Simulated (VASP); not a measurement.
Rh:

```
Rh
1.0
     2.53610    0.00000    0.00000
     0.00000    2.53610    0.00000
     0.00000    0.00000    2.53610
Rh
1
Direct
  0.00000 0.00000 0.00000
```

This isn't the form of Rh at room conditions, which is fcc.

Base run:

```yaml
Program: VASP 6.6.1
Functional: PBE
Potentials_or_basis: VASP PAW PBE potentials, release 64 (Rh_pv)
Cutoff: 500 eV
k_mesh: 14 × 14 × 14
Occupations: fermi-dirac, width 0.08 eV
Spin: no spin polarisation
```

Its results: band gap on the k mesh zero (an odd number of electrons rules out a gap without spin polarisation); pressure 0.1 GPa.

Question: The run is repeated on the same cell with these changes: functional from PBE to r2SCAN; cutoff from 500 eV to 550 eV. What comes out?

Answer: Band gap on the k mesh zero (an odd number of electrons rules out a gap without spin polarisation); pressure -4.5 GPa.

Caveats: the cell stands under tension (at least some runs); the PAW data sets were made with another functional, which shifts forces and pressure a little (at least some runs).

Wall times: PBE single point, 24 s; r2SCAN single point, 82 s. They ran on one MPI rank of Intel Xeon 8481C. Launch command: `mpirun -np 1 vasp_std > vasp.out`. The times give a sense of scale, and aren't a controlled comparison. The hosts were shared with other jobs, which can slow a run.
